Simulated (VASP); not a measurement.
# Si2W in VASP: single point with PBEsol

Aim: the single point of Si2W with PBEsol.

Everything below comes from runs of VASP 6.6.1. Logs are shortened: lines on timing, memory, paths and dates and some standing lists are left out, and cuts for length are marked.

### Step 1. The cell of the first run

The cell holds a slab with vacuum, 6 atoms: a = 3.202 Å, b = 3.202 Å, c = 23.495 Å, α = 90.00°, β = 90.00°, γ = 90.00°.

### Step 2. Single point, PBEsol

File INCAR:

```
ALGO = Normal ; DIPOL = 0.5 0.5 0.498
EDIFF = 1E-6 ; ENCUT = 520
GGA = PS ; IDIPOL = 3
ISIF = 2 ; ISMEAR = 0
LASPH = T ; LCHARG = F
LDIPOL = T ; LREAL = F
LWAVE = F ; NBANDS = 31
NELM = 60 ; PREC = Accurate
SIGMA = 0.1
```

File KPOINTS:

```
k-points
0
Gamma
  9 9 1
```

File POSCAR:

```
Si2W
1.0
    3.2024995621      0.0000000000      0.0000000000
    0.0000000000      3.2024995621      0.0000000000
    0.0000000000      0.0000000000     23.4948902205
Si W
4 2
Direct
    0.0000000000      0.0000000000      0.3617807923
    0.0000000000      0.0000000000      0.4718908602
    0.5000000000      0.5000000000      0.5256715109
    0.5000000000      0.5000000000      0.6338901764
    0.5000000000      0.5000000000      0.4168358263
    0.0000000000      0.0000000000      0.5803889437
```

Potentials or basis: VASP PAW PBE potentials, release 64 (Si, W_sv).

Run with:

```console
$ cat potpaw_PBE.64/Si/POTCAR potpaw_PBE.64/W_sv/POTCAR > POTCAR
$ mpirun -np 1 vasp_std > vasp.out
```

OUTCAR:

```text
EDIFF = 1E-6
   ENCUT = 520
   GGA = PS
   ISIF = 2
   ISMEAR = 0
   LASPH = T
   LREAL = F
   NELM = 60
   PREC = Accurate

 ion  position               nearest neighbor table
   1  0.000  0.000  0.362-   2 2.59   5 2.61   5 2.61   5 2.61   5 2.61
   2  0.000  0.000  0.472-   6 2.55   1 2.59   3 2.59   3 2.59   3 2.59   3 2.59   5 2.61   5 2.61
                             5 2.61   5 2.61
   3  0.500  0.500  0.526-   4 2.54   5 2.56   2 2.59   2 2.59   2 2.59   2 2.59   6 2.60   6 2.60
                             6 2.60   6 2.60
   4  0.500  0.500  0.634-   3 2.54   6 2.59   6 2.59   6 2.59   6 2.59
   5  0.500  0.500  0.417-   3 2.56   2 2.61   2 2.61   2 2.61   2 2.61   1 2.61   1 2.61   1 2.61
                             1 2.61
   6  0.000  0.000  0.580-   2 2.55   4 2.59   4 2.59   4 2.59   4 2.59   3 2.60   3 2.60   3 2.60
                             3 2.60

  LATTYP: Found a simple tetragonal cell.
 ALAT       =     3.2024995621
 C/A-ratio  =     7.3364226177

  Lattice vectors:

 A1 = (   3.2024995621,   0.0000000000,   0.0000000000)
 A2 = (   0.0000000000,   3.2024995621,   0.0000000000)
 A3 = (   0.0000000000,   0.0000000000,  23.4948902205)

Analysis of symmetry for initial positions (statically):
=====================================================================
 Subroutine PRICEL returns:
 Original cell was already a primitive cell.

 Routine SETGRP: Setting up the symmetry group for a
 simple tetragonal supercell.

 Subroutine GETGRP returns: Found  8 space group operations
 (whereof  8 operations were pure point group operations)
 out of a pool of 16 trial point group operations.

The static configuration has the point symmetry C_4v.

Analysis of symmetry for dynamics (positions and initial velocities):
=====================================================================
 Subroutine PRICEL returns:
 Original cell was already a primitive cell.

 Routine SETGRP: Setting up the symmetry group for a
 simple tetragonal supercell.

 Subroutine GETGRP returns: Found  8 space group operations
 (whereof  8 operations were pure point group operations)
 out of a pool of 16 trial point group operations.

The dynamic configuration has the point symmetry C_4v.

 Subroutine INISYM returns: Found  8 space group operations
 (whereof  8 operations are pure point group operations),
 and found     1 'primitive' translations

----------------------------------------------------------------------------------------

                                     Primitive cell

  volume of cell :     240.9637

  direct lattice vectors                    reciprocal lattice vectors
     3.202499562  0.000000000  0.000000000     0.312256093  0.000000000  0.000000000
     0.000000000  3.202499562  0.000000000     0.000000000  0.312256093  0.000000000
     0.000000000  0.000000000 23.494890221     0.000000000  0.000000000  0.042562446

  length of vectors
     3.202499562  3.202499562 23.494890221     0.312256093  0.312256093  0.042562446

  position of ions in fractional coordinates (direct lattice)
     0.000000000  0.000000000  0.361780792
     0.000000000  0.000000000  0.471890860
     0.500000000  0.500000000  0.525671511
     0.500000000  0.500000000  0.633890176
     0.500000000  0.500000000  0.416835826
     0.000000000  0.000000000  0.580388944

  ion indices of the primitive-cell ions
   primitive index   ion index
                 1           1
                 2           2
                 3           3
                 4           4
                 5           5
                 6           6

----------------------------------------------------------------------------------------

 KPOINTS: k-points

Automatic generation of k-mesh.
 Grid dimensions read from file:
 generate k-points for:    9    9    1

 Generating k-lattice:

  Cartesian coordinates                     Fractional coordinates (reciprocal lattice)
     0.034695121  0.000000000  0.000000000     0.111111111  0.000000000  0.000000000
     0.000000000  0.034695121  0.000000000     0.000000000  0.111111111  0.000000000
     0.000000000  0.000000000  0.042562446     0.000000000  0.000000000  1.000000000

  Length of vectors
     0.034695121  0.034695121  0.042562446

  Shift w.r.t. Gamma in fractional coordinates (k-lattice)
     0.000000000  0.000000000  0.000000000

 Subroutine IBZKPT returns following result:
 ===========================================

 Found     15 irreducible k-points:

 Following reciprocal coordinates:
            Coordinates               Weight
  0.000000  0.000000  0.000000      1.000000
  0.111111  0.000000  0.000000      4.000000
  0.222222  0.000000  0.000000      4.000000
  0.333333  0.000000  0.000000      4.000000
  0.444444  0.000000  0.000000      4.000000
  0.111111  0.111111  0.000000      4.000000
  0.222222  0.111111  0.000000      8.000000
  0.333333  0.111111  0.000000      8.000000
  0.444444  0.111111  0.000000      8.000000
  0.222222  0.222222  0.000000      4.000000
  0.333333  0.222222  0.000000      8.000000
  0.444444  0.222222  0.000000      8.000000
  0.333333  0.333333  0.000000      4.000000
  0.444444  0.333333  0.000000      8.000000
  0.444444  0.444444  0.000000      4.000000
   k-points           NKPTS =     15   k-points in BZ     NKDIM =     15   number of bands    NBANDS=     31
   number of dos      NEDOS =    301   number of ions     NIONS =      6
   total plane-waves  NPLWV = 103680
   dimension x,y,z NGX =    24 NGY =   24 NGZ =  180
   dimension x,y,z NGXF=    48 NGYF=   48 NGZF=  360
   ions per type =               4   2
   NGX,Y,Z   is equivalent  to a cutoff of  12.46, 12.46, 12.74 a.u.
   NGXF,Y,Z  is equivalent  to a cutoff of  24.92, 24.92, 25.47 a.u.
 SYSTEM =  unknown system
   PREC   = accura    normal or accurate (medium, high low for compatibility)
   ISTART =      0    job   : 0-new  1-cont  2-samecut
   ICHARG =      2    charge: 1-file 2-atom 10-const
   ISPIN  =      1    spin polarized calculation?
   LNONCOLLINEAR =      F non collinear calculations
   LSORBIT =      F    spin-orbit coupling
   LASPH  =      T    aspherical Exc in radial PAW
   ENCUT  =  520.0 eV  38.22 Ry    6.18 a.u.   5.95  5.95 43.68*2*pi/ulx,y,z
   NELM   =     60;   NELMIN=  2; NELMDL= -5     # of ELM steps
   EDIFF  = 0.1E-05   stopping-criterion for ELM
   LREAL  =      F    real-space projection
   EDIFFG = 0.1E-04   stopping-criterion for IOM
   NSW    =      0    number of steps for IOM
   IBRION =     -1    ionic relax: 0-MD 1-quasi-New 2-CG
   NFREE  =      0    steps in history (QN), initial steepest desc. (CG)
   ISIF   =      2    stress and relaxation
   ISYM   =      2    0-nonsym 1-usesym 2-fastsym
   POTIM  = 0.5000    time-step for ionic-motion
   TEBEG  =    0.0;   TEEND  =   0.0 temperature during run
   PSTRESS=    0.0 pullay stress
   NELECT =      44.0000    total number of electrons
   NUPDOWN=      -1.0000    fix difference up-down
   EMIN   =  10.00;   EMAX   =-10.00  energy-range for DOS
   EFERMI =   0.00;   METHOD = LEGACY
   ISMEAR =     0;   SIGMA  =   0.10  broadening in eV -4-tet -1-fermi 0-gaus
   EFERMI_NEDOS =   21; number of points for ismear=-14 and -15
   IALGO  =     38    algorithm
   IMIX   =      4    mixing-type and parameters
     AMIX     =   0.40;   BMIX     =  1.00
     AMIX_MAG =   1.60;   BMIX_MAG =  1.00
  volume/ion in A,a.u.               =      40.16       271.02
  Fermi-wavevector in a.u.,A,eV,Ry     =   0.928771  1.755122 11.736591  0.862615
  Thomas-Fermi vector in A             =   2.054983
   LORBIT       =      0    0 simple, 1 ext, 2 COOP (PROOUT), +10 PAW based schemes
   GGA     = PS    functional components
   LHFCALC =     F    Hartree Fock is set to
   AEXX    =    0.0000 exact exchange contribution
   IVDW    =     0    specifies the selected vdW correction
   LEPSILON=     F    determine dielectric tensor
   LRPA    =     F    only Hartree local field effects (RPA)
 non-spin polarized calculation
 Gauss-broadening in eV      SIGMA  =   0.10
  energy-cutoff  :      520.00
  volume of cell :      240.96
 maximum number of plane-waves:      6547
 NGX is ok and might be reduce to    24

 dipolmoment           0.000000      0.000000      0.141299 electrons x Angstroem

 number of electron      43.9999999 magnetization

 dipolmoment           0.000000      0.000000     -0.002996 electrons x Angstroem

 Free energy of the ion-electron system (eV)
  ---------------------------------------------------
  ext. energy  EPLUGINS =         0.00000000
  ---------------------------------------------------
  free energy    TOTEN  =       -49.74949800 eV

  energy without entropy =      -49.72727289  energy(sigma->0) =      -49.73838544

 E-fermi :   0.8947     XC(G=0):  -5.0912

 val. band max:        0.8556789871   @ k =   0.4444   0.2222   0.0000
 cond. band min:       0.8972688365   @ k =   0.4444   0.0000   0.0000
 fundamental gap:      0.0415898494
 Fermi energy:         0.8946582532

 k-point     1 :       0.0000    0.0000    0.0000
  band No.  band energies     occupation
      1     -72.7400      2.00000
      2     -72.7260      2.00000
      3     -37.0074      2.00000
      4     -36.9927      2.00000
      5     -36.9657      2.00000
      6     -36.9657      2.00000
[... 23 lines left out ...]
     30       5.0532      0.00000
     31       5.3274      0.00000

 k-point     2 :       0.1111    0.0000    0.0000
  band No.  band energies     occupation
      1     -72.7391      2.00000
      2     -72.7250      2.00000
      3     -37.0043      2.00000
      4     -36.9927      2.00000
      5     -36.9913      2.00000
      6     -36.9896      2.00000
[... 23 lines left out ...]
     30       5.3112      0.00000
     31       5.4150      0.00000

 k-point     3 :       0.2222    0.0000    0.0000
  band No.  band energies     occupation
      1     -72.7367      2.00000
      2     -72.7227      2.00000
      3     -37.0598      2.00000
      4     -37.0592      2.00000
      5     -36.9959      2.00000
      6     -36.9828      2.00000
[... 23 lines left out ...]
     30       5.5721      0.00000
     31       5.9443      0.00000

 k-point     4 :       0.3333    0.0000    0.0000
  band No.  band energies     occupation
      1     -72.7340      2.00000
      2     -72.7200      2.00000
      3     -37.1358      2.00000
      4     -37.1349      2.00000
      5     -36.9864      2.00000
      6     -36.9748      2.00000
[... 23 lines left out ...]
     30       5.8634      0.00000
     31       5.9076      0.00000

 k-point     5 :       0.4444    0.0000    0.0000
  band No.  band energies     occupation
      1     -72.7323      2.00000
      2     -72.7182      2.00000
      3     -37.1850      2.00000
      4     -37.1837      2.00000
      5     -36.9802      2.00000
      6     -36.9696      2.00000
[... 23 lines left out ...]
     30       5.6518      0.00000
     31       5.6817      0.00000
[... 236 lines left out ...]
     30       4.8317      0.00000
     31       6.2078      0.00000

 k-point    13 :       0.3333    0.3333    0.0000
  band No.  band energies     occupation
      1     -72.7282      2.00000
      2     -72.7141      2.00000
      3     -37.1159      2.00000
      4     -37.1148      2.00000
      5     -37.1114      2.00000
      6     -37.1099      2.00000
[... 23 lines left out ...]
     30       5.6187      0.00000
     31       5.8954      0.00000

 k-point    14 :       0.4444    0.3333    0.0000
  band No.  band energies     occupation
      1     -72.7265      2.00000
      2     -72.7123      2.00000
      3     -37.1607      2.00000
      4     -37.1599      2.00000
      5     -37.1065      2.00000
      6     -37.1063      2.00000
[... 23 lines left out ...]
     30       5.1973      0.00000
     31       5.8902      0.00000

 k-point    15 :       0.4444    0.4444    0.0000
  band No.  band energies     occupation
      1     -72.7247      2.00000
      2     -72.7106      2.00000
      3     -37.1544      2.00000
      4     -37.1537      2.00000
      5     -37.1527      2.00000
      6     -37.1520      2.00000
[... 23 lines left out ...]
     30       5.2719      0.00000
     31       5.5288      0.00000

------------------------ aborting loop because EDIFF is reached ----------------------------------------

 vacuum level on the upper side and lower side of the slab       (xc-potential included)        -0.152        -0.104

  FORCE on cell =-STRESS in cart. coord.  units (eV):
  Direction    XX          YY          ZZ          XY          YZ          ZX
  --------------------------------------------------------------------------------------
  -------------------------------------------------------------------------------------
  Total       -1.2504230     -1.2504230     -0.4701357      0.0000000      0.0000000      0.0000000
  in kB       -8.3141135     -8.3141135     -3.1259514      0.0000000      0.0000000      0.0000000
  external PRESSURE =      -6.5847261 kB  Pullay stress =       0.0000000 kB

 VOLUME and BASIS-vectors are now :
 -----------------------------------------------------------------------------
  energy-cutoff  :      520.00
  volume of cell :      240.96
      direct lattice vectors                 reciprocal lattice vectors
     3.202499562  0.000000000  0.000000000     0.312256093  0.000000000  0.000000000
     0.000000000  3.202499562  0.000000000     0.000000000  0.312256093  0.000000000
     0.000000000  0.000000000 23.494890221     0.000000000  0.000000000  0.042562446

 POSITION                                       TOTAL-FORCE (eV/Angst)
 -----------------------------------------------------------------------------------
      0.00000      0.00000      8.50000         0.000000      0.000000      0.200721
      0.00000      0.00000     11.08702         0.000000     -0.000000     -0.226553
      1.60125      1.60125     12.35059         0.000000      0.000000     -0.002809
      1.60125      1.60125     14.89318         0.000000     -0.000000      0.029927
      1.60125      1.60125      9.79351        -0.000000      0.000000      0.007901
      0.00000      0.00000     13.63617         0.000000      0.000000     -0.009187
 -----------------------------------------------------------------------------------
    total drift:                                0.000000     -0.000000      0.000112

  FREE ENERGIE OF THE ION-ELECTRON SYSTEM (eV)
  ---------------------------------------------------
  free  energy   TOTEN  =       -49.7494979967 eV

  energy  without entropy=      -49.7272728925  energy(sigma->0) =      -49.73838544

 vacuum level on the upper side and lower side of the slab         5.372         5.420
```

It took 1.9 min on 1 thread of AMD EPYC 9R45 (Zen 5), shared host; peak memory 0.33 GiB.

What came out:

```yaml
Free_energy: -49.7495 eV
Largest_force: 0.227 eV/Å
Band_gap_on_the_k_mesh: zero (bands 22 and 23 overlap by 0.90 eV)
```

Forces in eV/Å, atoms in the order of the input:
```
Si   0.000  0.000  0.201
Si   0.000  0.000 -0.227
Si   0.000  0.000 -0.003
Si   0.000  0.000  0.030
W    0.000  0.000  0.008
W    0.000  0.000 -0.009
```

Levels at points of the mesh, in eV from the Fermi level:
| k point | band 19 | band 20 | band 21 | band 22 | band 23 | band 24 | band 25 | band 26 |
| --- | --- | --- | --- | --- | --- | --- | --- | --- |
| (0.00, 0.00, 0.00) | -0.58 | -0.58 | 0.56 | 0.86 | 0.99 | 1.08 | 1.08 | 1.39 |

Caveat: the PAW data sets were made with another functional, which shifts forces and pressure a little; spin-orbit coupling is left out, which moves the levels of the heavy elements.

The gap in the log of VASP goes by the Fermi energy; the results here count the filled bands.